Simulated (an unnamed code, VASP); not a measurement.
One calculation of Lu2Hg, two programs

```xyz
3
Lattice="1.1829 -3.6373 0.0000 0.0000 2.0110 -3.2535 6.1837 0.0000 0.0000" Properties=species:S:1:pos:R:3 pbc="T T T"
Hg    0.0000    0.0000    0.0000
Lu    5.2292   -0.3104   -2.4401
Lu    2.1374   -1.3159   -0.8134
```

Alike in both runs: task single point; functional r2SCAN; k mesh 6 × 6 × 6; no spin polarisation.

|  | VASP | unnamed code |
| --- | --- | --- |
| version | VASP 6.6.1 | unnamed code |
| potentials or method | VASP PAW PBE potentials, release 64 (Hg, Lu) | PAW plane waves |
| plane-wave cutoff (eV) | 660 | 500 |
| occupations | fermi-dirac, width 0.1 eV | fermi-dirac |
| valence electrons in the cell | 62 | 70 |

|  | VASP | unnamed code | unnamed code less VASP |
| --- | --- | --- | --- |
| gap on the k mesh at the Fermi level (eV) | none | none | - |
| pressure (GPa) | 26.1 | 24.9 | -1.28 |
| traceless stress, the component that is largest in VASP (GPa) | -0.81 | -0.72 | +0.089 |
| rms of the force components (eV/Å) | 1.945 | 1.884 | -0.0612 |

VASP's potentials were made for PBE, not for r2SCAN. Atom by atom the forces differ by 0.061 eV/Å (rms over components). A gap of «none» marks a metal or a gap that the smearing closes. VASP's potentials hold 62 valence electrons a cell and the unnamed code's 70, so a difference there can come from the potentials and not from the codes. The unnamed code's warnings: structure snapped to symmetry.

Neither program's run includes spin-orbit coupling.

Run times:

- unnamed code: 13 s of wall time on 1 thread of an Intel Xeon 6975P-C (Granite Rapids), started by `dft run input.yaml --threads 1 --pin off --max-ram 2560MiB --backend cpu --events-out ev --progress --plain --runs-dir out`.

Each time is that of a single run on a shared host, so it is rough. A time includes anything else that the run computed. The unnamed code was a development build.
